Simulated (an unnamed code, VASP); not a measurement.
## One calculation of Ta3BN3, two programs

```xyz
7
Lattice="4.3523 0.0000 0.0000 0.0000 4.3523 0.0000 0.0000 0.0000 4.3523" Properties=species:S:1:pos:R:3 pbc="T T T"
Ta    2.1762    0.0000    0.0000
Ta    0.0000    2.1762    4.3523
Ta    0.0000    0.0000    2.1762
B     0.0000    0.0000    0.0000
N     0.0000    2.1762    2.1762
N     2.1762    0.0000    2.1762
N     2.1762    2.1762    0.0000
```

Alike in both runs: task single point; functional PBE; k mesh 6 × 6 × 6; occupations gaussian, width 0.2 eV; no spin polarisation.

|  | VASP | unnamed code |
| --- | --- | --- |
| version | VASP 6.6.1 | unnamed code |
| potentials or method | VASP PAW PBE potentials, release 64 (Ta_pv, B, N) | scalar-relativistic, plane waves, PAW |
| plane-wave cutoff (eV) | 520 | 420 |
| valence electrons in the cell | 51 | 57 |

```tsv
	VASP	unnamed code	unnamed code less VASP
gap on the k mesh at the Fermi level (eV)	none	none	-
pressure (GPa)	0.4	0.0	-0.48
```

A gap of «none» marks a metal or a gap that the smearing closes. VASP's potentials hold 51 valence electrons a cell and the unnamed code's 57, so a difference there can come from the potentials and not from the codes.

Neither program's run includes spin-orbit coupling.

Run times:

- unnamed code: 3.2 s of wall time on 1 thread of an Arm Neoverse V1, started by `dft run input.yaml --threads 1 --pin off --max-ram 2560MiB --backend cpu --events-out ev --progress --plain --runs-dir out`.

Each run was timed once on a host shared with other jobs, which can slow it. A run may also have computed things that aren't shown. The unnamed code was a development build.
